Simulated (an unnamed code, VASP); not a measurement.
Given: the input of a run of VASP 6.6.1 on GaB.

File POSCAR:

```
GaB
1.0
    2.7182400000      0.0000000000      0.0000000000
    0.0000000000      2.7182400000      0.0000000000
    0.0000000000      0.0000000000      3.2362100000
Ga B
1 1
Direct
    0.5000000000      0.5000000000      0.5000000000
    0.0000000000      0.0000000000      0.0000000000
```

The input INCAR.step1:

```
SYSTEM = GaB
ALGO = Normal ; EDIFF = 1E-5
ENCUT = 520 ; GGA = PE
ISIF = 2 ; ISMEAR = -1
LASPH = .TRUE. ; LCHARG = .FALSE.
LREAL = .FALSE. ; LWAVE = .TRUE.
NBANDS = 15 ; NELM = 80
PREC = Accurate ; SIGMA = 0.05
```

The input INCAR.step2:

```
SYSTEM = GaB
AEXX = 0.3 ; ALGO = Normal
EDIFF = 1E-6 ; ENCUT = 520
GGA = PE ; HFSCREEN = 0.2
ISIF = 2 ; ISMEAR = -1
ISTART = 1 ; LASPH = .TRUE.
LCHARG = .FALSE. ; LHFCALC = .TRUE.
LREAL = .FALSE. ; LWAVE = .FALSE.
NBANDS = 15 ; NELM = 80
PREC = Accurate ; PRECFOCK = Normal
SIGMA = 0.05
```

KPOINTS

```
k-points
0
G
  5 5 4
  0 0 0
```

Potentials or basis: VASP PAW PBE potentials, release 64 (Ga_d, B).

The run is started by

```console
$ cat potpaw_PBE.64/Ga_d/POTCAR potpaw_PBE.64/B/POTCAR > POTCAR
$ cp INCAR.step1 INCAR
$ mpirun -np 1 vasp_std > vasp.out
$ cp INCAR.step2 INCAR
$ mpirun -np 1 vasp_std > vasp.out
```

Q: Translate it to the unnamed code. Potentials there: unnamed-code PAW.

A: As run (the cutoff follows the program's own potentials):

The input input.yaml:

```yaml
crystal:
  lattice:
    - [2.71824, 0.0, 0.0]
    - [0.0, 2.71824, 0.0]
    - [0.0, 0.0, 3.23621]
  atoms:
    - { symbol: Ga, position: [0.5, 0.5, 0.5] }
    - { symbol: B, position: [0.0, 0.0, 0.0] }
hamiltonian:
  xc: { exchange: pbe, correlation: pbe, exx: { coeff: 0.3, omega: 0.2 } }
  pseudopotentials: { kind: paw }
kpoints:
  mp_grid: { grid: [5, 5, 4] }
scf:
  occupations: { method: fermi_dirac, width: 0.05 }
output:
  forces: true
  stress: true
  eigenvalues: true
```

Potentials or basis: unnamed-code PAW.

Run with:

```console
$ dft run input.yaml --threads 2 --pin off --max-ram 5632MiB --backend cpu --events-out ev --progress --plain --runs-dir out
```

Both were run:

|  | VASP | unnamed code | unnamed code less VASP |
| --- | --- | --- | --- |
| gap on the k mesh at the Fermi level (eV) | none | none | - |
| pressure (GPa) | -4.3 | -4.6 | -0.32 |
| traceless stress, the component that is largest in VASP (GPa) | -2.06 | -2.01 | +0.045 |

VASP's potentials were made for PBE, not for PBE-based screened hybrid. A gap of «none» marks a metal or a gap that the smearing closes.

The k mesh is coarse, so the values compare programs but aren't converged.

How long it took:

- unnamed code: 6.8 s of wall time on 2 threads of an Arm Neoverse V2, started by `dft run input.yaml --threads 2 --pin off --max-ram 5632MiB --backend cpu --events-out ev --progress --plain --runs-dir out`.

Each run was timed once on a shared host, so it is rough. A time includes anything else that the run computed. The unnamed code was a development build. These times show the scale of the cost.
